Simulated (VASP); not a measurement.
# CuO (F-43m) in VASP: single point with LDA+U

Aim: the single point of CuO with LDA+U.

Program: VASP 6.6.1. These are calculated values, not measurements. Logs are shortened: lines on timing, memory, paths and dates and some standing lists are left out, and cuts for length are marked.

**1. The cell of the first run**

It takes space group F-43m (No. 216, cubic). The conventional cell has a = 4.655 Å, b = 4.655 Å, c = 4.655 Å, α = 90.00°, β = 90.00°, γ = 90.00°. Cu (site symmetry -43m) has 4 O at 2.02 Å within 2.7 Å. O (site symmetry -43m) has 4 Cu at 2.02 Å within 2.7 Å.

**2. Single point, LDA+U, non-collinear spin, zero start, spin-orbit coupling**

INCAR

```
ALGO = Normal ; EDIFF = 1E-6
ENCUT = 600 ; GGA = CA
GGA_COMPAT = F ; ISIF = 2
ISMEAR = 0 ; LASPH = T
LCHARG = T ; LDAU = T
LDAUJ = 0 0 ; LDAUL = 2 -1
LDAUPRINT = 1 ; LDAUTYPE = 2
LDAUU = 8 0 ; LMAXMIX = 4
LORBIT = 11 ; LORBMOM = T
LREAL = F ; LSORBIT = T
LVHAR = T ; LWAVE = F
MAGMOM = 0 0 0 0 0 0 0 0 0 0 0 0 ; NBANDS = 48
NELM = 200 ; PREC = Accurate
SIGMA = 0.05
```

KPOINTS

```
k-points
0
Gamma
  7 7 7
```

POSCAR

```
CuO
1.0
    0.0000000000      2.3272527300      2.3272527300
    2.3272527300      0.0000000000      2.3272527300
    4.6545054600      4.6545054600      0.0000000000
Cu O
2 2
Direct
    0.0000000000      0.0000000000      0.0000000000
    0.0000000000      0.0000000000      0.5000000000
    0.2500000000      0.2500000000      0.1250000000
    0.2500000000      0.2500000000      0.6250000000
```

Potentials or basis: VASP PAW LDA potentials, release 64 (Cu, O).

Run with:

```sh
> cat potpaw_LDA.64/Cu/POTCAR potpaw_LDA.64/O/POTCAR > POTCAR
> mpirun -np 1 vasp_ncl > vasp.out
```

OUTCAR:

```text
EDIFF = 1E-6
   ENCUT = 600
   GGA = CA
   ISIF = 2
   ISMEAR = 0
   LASPH = T
   LORBIT = 11
   LREAL = F
   LSORBIT = T
   NELM = 200
   PREC = Accurate

 ion  position               nearest neighbor table
   1  0.000  0.000  0.000-   3 2.02   4 2.02   3 2.02   3 2.02
   2  0.000  0.000  0.500-   4 2.02   3 2.02   4 2.02   4 2.02
   3  0.250  0.250  0.125-   1 2.02   1 2.02   1 2.02   2 2.02
   4  0.250  0.250  0.625-   2 2.02   2 2.02   1 2.02   2 2.02

  LATTYP: Found a trigonal (rhomboedric) cell.
 ALAT       =     5.7005816910
 COS(alpha) =     0.8333333333

  Lattice vectors:

 A1 = (   4.6545054600,   2.3272527300,  -2.3272527300)
 A2 = (   2.3272527300,   2.3272527300,  -4.6545054600)
 A3 = (   2.3272527300,   4.6545054600,  -2.3272527300)

Analysis of symmetry for initial positions (statically):
=====================================================================
 Subroutine PRICEL returns following result:

  LATTYP: Found a face centered cubic cell.
 ALAT       =     4.6545054600
[... 12 lines left out ...]
 Subroutine GETGRP returns: Found  6 space group operations
 (whereof  6 operations were pure point group operations)
 out of a pool of 12 trial point group operations.

The static configuration has the point symmetry C_3v.

Analysis of symmetry for dynamics (positions and initial velocities):
=====================================================================
 Subroutine PRICEL returns following result:

  LATTYP: Found a face centered cubic cell.
 ALAT       =     4.6545054600
[... 12 lines left out ...]
 Subroutine GETGRP returns: Found  6 space group operations
 (whereof  6 operations were pure point group operations)
 out of a pool of 12 trial point group operations.

The dynamic configuration has the point symmetry C_3v.

Analysis of structural, dynamic, and magnetic symmetry:
=====================================================================
 Subroutine PRICEL returns following result:

  LATTYP: Found a face centered cubic cell.
 ALAT       =     4.6545054600
[... 12 lines left out ...]
 Subroutine GETGRP returns: Found  6 space group operations
 (whereof  6 operations were pure point group operations)
 out of a pool of 12 trial point group operations.

The overall configuration has the point symmetry C_3v.

 Subroutine INISYM returns: Found  6 space group operations
 (whereof  6 operations are pure point group operations),
 and found     2 'primitive' translations

----------------------------------------------------------------------------------------

                                     Primitive cell

  volume of cell :      25.2093

  direct lattice vectors                    reciprocal lattice vectors
     0.000000000  2.327252730  2.327252730    -0.214845596  0.214845596  0.214845596
     2.327252730  0.000000000  2.327252730     0.214845596 -0.214845596  0.214845596
     2.327252730  2.327252730  0.000000000     0.214845596  0.214845596 -0.214845596

  length of vectors
     3.291232374  3.291232374  3.291232374     0.372123488  0.372123488  0.372123488

  position of ions in fractional coordinates (direct lattice)
     0.000000000  0.000000000  0.000000000
     0.250000000  0.250000000  0.250000000

  ion indices of the primitive-cell ions
   primitive index   ion index
                 1           1
                 2           3

----------------------------------------------------------------------------------------

 KPOINTS: k-points

Automatic generation of k-mesh.
 Grid dimensions read from file:
 generate k-points for:    7    7    7

 Generating k-lattice:

  Cartesian coordinates                     Fractional coordinates (reciprocal lattice)
    -0.030692228  0.030692228  0.030692228     0.142857143  0.000000000  0.000000000
     0.030692228 -0.030692228  0.030692228     0.000000000  0.142857143  0.000000000
     0.015346114  0.015346114 -0.015346114     0.000000000  0.000000000  0.142857143
[... 205 lines left out ...]
  ext. energy  EPLUGINS =         0.00000000
  ---------------------------------------------------
  free energy    TOTEN  =       -16.70254509 eV

  energy without entropy =      -16.69769254  energy(sigma->0) =      -16.70011881

 E-fermi :   1.6173     XC(G=0): -11.0418

 val. band max:        1.6121444746   @ k =   0.1429   0.2857  -0.1429
 cond. band min:       1.6210257711   @ k =   0.0000   0.0000   0.1429
 fundamental gap:      0.0088812965
 Fermi energy:         1.6172949959

 k-point     1 :       0.0000    0.0000    0.0000
  band No.  band energies     occupation
      1     -15.5759      1.00000
      2     -15.5759      1.00000
      3     -15.0907      1.00000
      4     -15.0907      1.00000
      5      -3.0629      1.00000
      6      -3.0629      1.00000
[... 1165 lines left out ...]
     45      12.8990      0.00000
     46      12.9234      0.00000

 [... further k-points ...]

 [bands above 46 left out]

------------------------ aborting loop because EDIFF is reached ----------------------------------------

  FORCE on cell =-STRESS in cart. coord.  units (eV):
  Direction    XX          YY          ZZ          XY          YZ          ZX
  --------------------------------------------------------------------------------------
  -------------------------------------------------------------------------------------
  Total       -7.1106622     -7.1106622     -7.1106622      0.0145696     -0.0145696     -0.0145696
  in kB     -225.9591813   -225.9591813   -225.9591813      0.4629853     -0.4629853     -0.4629853
  external PRESSURE =    -225.9591813 kB  Pullay stress =       0.0000000 kB

 VOLUME and BASIS-vectors are now :
 -----------------------------------------------------------------------------
  energy-cutoff  :      600.00
  volume of cell :       50.42
      direct lattice vectors                 reciprocal lattice vectors
     0.000000000  2.327252730  2.327252730    -0.214845596  0.214845596  0.214845596
     2.327252730  0.000000000  2.327252730     0.214845596 -0.214845596  0.214845596
     4.654505460  4.654505460  0.000000000     0.107422798  0.107422798 -0.107422798

 POSITION                                       TOTAL-FORCE (eV/Angst)
 -----------------------------------------------------------------------------------
      0.00000      0.00000      0.00000        -0.003013     -0.003013      0.003013
      2.32725      2.32725      0.00000        -0.003013     -0.003013      0.003013
      1.16363      1.16363      1.16363         0.003013      0.003013     -0.003013
      3.49088      3.49088      1.16363         0.003013      0.003013     -0.003013
 -----------------------------------------------------------------------------------
    total drift:                               -0.000007     -0.000007     -0.000006

  FREE ENERGIE OF THE ION-ELECTRON SYSTEM (eV)
  ---------------------------------------------------
  free  energy   TOTEN  =       -16.7025450887 eV

  energy  without entropy=      -16.6976925368  energy(sigma->0) =      -16.70011881

 orbital moment (x)

 # of ion     p       d       tot
 ----------------------------------------
  1         0.000  -0.000  -0.000
  2         0.000  -0.000  -0.000
  3         0.000   0.000   0.000
  4         0.000   0.000   0.000
 ----------------------------------------
            0.000  -0.000  -0.000

 orbital moment (y)

 # of ion     p       d       tot
 ----------------------------------------
  1        -0.000   0.000   0.000
  2        -0.000   0.000   0.000
  3         0.000   0.000   0.000
  4         0.000   0.000   0.000
 ----------------------------------------
           -0.000   0.000   0.000

 orbital moment (z)

 # of ion     p       d       tot
 ----------------------------------------
  1         0.000   0.000   0.000
  2         0.000  -0.000  -0.000
  3         0.000   0.000   0.000
  4         0.000   0.000   0.000
 ----------------------------------------
            0.000   0.000   0.000

 Spin-Orbit-Coupling matrix elements

 Ion:    1  E_soc:     -0.0213461
 l=   1
     0.0000000    -0.0001710    -0.0001710
    -0.0001710     0.0000000    -0.0001710
    -0.0001710    -0.0001710     0.0000000
 l=   2
     0.0000000    -0.0014463     0.0000000    -0.0014463    -0.0019403
    -0.0014463     0.0000000    -0.0014553    -0.0014463    -0.0004851
     0.0000000    -0.0014553     0.0000000    -0.0014553     0.0000000
    -0.0014463    -0.0014463    -0.0014553     0.0000000    -0.0004851
    -0.0019403    -0.0004851     0.0000000    -0.0004851     0.0000000
 l=   3
     0.0000000     0.0000000     0.0000000     0.0000000     0.0000000     0.0000000     0.0000000
     0.0000000     0.0000000     0.0000000     0.0000000     0.0000000     0.0000000     0.0000000
     0.0000000     0.0000000     0.0000000     0.0000000     0.0000000     0.0000000     0.0000000
     0.0000000     0.0000000     0.0000000     0.0000000     0.0000000     0.0000000     0.0000000
[... 49 lines left out ...]
 l=   2
     0.0000000     0.0000000     0.0000000     0.0000000     0.0000000
     0.0000000     0.0000000     0.0000000     0.0000000     0.0000000
     0.0000000     0.0000000     0.0000000     0.0000000     0.0000000
     0.0000000     0.0000000     0.0000000     0.0000000     0.0000000
     0.0000000     0.0000000     0.0000000     0.0000000     0.0000000
 l=   3
     0.0000000     0.0000000     0.0000000     0.0000000     0.0000000     0.0000000     0.0000000
     0.0000000     0.0000000     0.0000000     0.0000000     0.0000000     0.0000000     0.0000000
     0.0000000     0.0000000     0.0000000     0.0000000     0.0000000     0.0000000     0.0000000
     0.0000000     0.0000000     0.0000000     0.0000000     0.0000000     0.0000000     0.0000000
     0.0000000     0.0000000     0.0000000     0.0000000     0.0000000     0.0000000     0.0000000
     0.0000000     0.0000000     0.0000000     0.0000000     0.0000000     0.0000000     0.0000000
     0.0000000     0.0000000     0.0000000     0.0000000     0.0000000     0.0000000     0.0000000

 total charge

# of ion       s       p       d       tot
------------------------------------------
    1        0.307   0.313   9.372   9.992
    2        0.307   0.313   9.372   9.992
    3        1.552   3.274   0.000   4.826
    4        1.552   3.274   0.000   4.826
--------------------------------------------------
tot          3.718   7.174  18.743  29.635

 magnetization (x)

# of ion       s       p       d       tot
------------------------------------------
    1       -0.000  -0.000   0.000   0.000
    2       -0.000  -0.000   0.000   0.000
    3        0.000   0.000   0.000   0.000
    4        0.000  -0.000   0.000  -0.000
--------------------------------------------------
tot         -0.000  -0.000   0.000   0.000

 magnetization (y)

# of ion       s       p       d       tot
------------------------------------------
    1        0.000  -0.000   0.000  -0.000
    2       -0.000  -0.000   0.000  -0.000
    3        0.000   0.000   0.000   0.000
    4        0.000  -0.000   0.000  -0.000
--------------------------------------------------
tot         -0.000  -0.000   0.000  -0.000

 magnetization (z)

# of ion       s       p       d       tot
------------------------------------------
    1        0.000   0.000   0.000   0.000
    2        0.000   0.000   0.000   0.000
    3        0.000  -0.000   0.000  -0.000
    4        0.000  -0.000   0.000  -0.000
--------------------------------------------------
tot          0.000   0.000   0.000   0.000
```

It took 23 min on 1 thread of Intel Xeon 8259CL, shared host; peak memory 0.51 GiB.

Results:

```yaml
Free_energy: -16.7025 eV
Pressure: -22.6 GPa
Net_moment: 0.00 μB per cell
Valence_electrons_inside_the_program's_atomic_spheres: Cu 9.99; O 4.83
```

Moments on the atoms (μB; x, y, z):
```
Cu  0.00 0.00 0.00
Cu  0.00 0.00 0.00
O   0.00 0.00 0.00
O   0.00 0.00 0.00
```

Caveat: the cell stands under tension.
